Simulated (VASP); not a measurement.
Ag, 10 atoms in the cell. The typed cell holds 10 atoms: a = 3.002 Å, b = 5.023 Å, c = 11.871 Å, α = 91.70°, β = 87.84°, γ = 89.69°. 

| Item | Value |
| --- | --- |
| Program | VASP 6.6.1 |
| Task | relaxation of cell and atoms |
| Functional | PBE |
| Potentials or basis | VASP PAW PBE potentials, release 64 (Ag) |
| Cutoff | 600 eV |
| k mesh | 8 × 4 × 2 |
| Occupations | gaussian, width 0.2 eV |
| Spin | no spin polarisation |
| Dipole correction | no |
| Further INCAR settings | ALGO = Fast; EDIFF = 1e-06; IBRION = 2; EDIFFG = -0.025; NSW = 80; ISIF = 3 |

Potentials or basis: VASP PAW PBE potentials, release 64 (Ag).

Run with:

```bash
$ cat potpaw_PBE.64/Ag/POTCAR > POTCAR
$ mpirun -np 1 vasp_std > vasp.out
```

Hardware: 1 thread of Oxide Virtual Turin-like Processor (shared host).

Q: Estimate the wall time of this run.

A: Wall time 2.3 h on 1 thread of Oxide Virtual Turin-like Processor, on a shared host, peak memory 0.51 GiB. Counts: scf iterations 168, k points 36, ion steps 23.
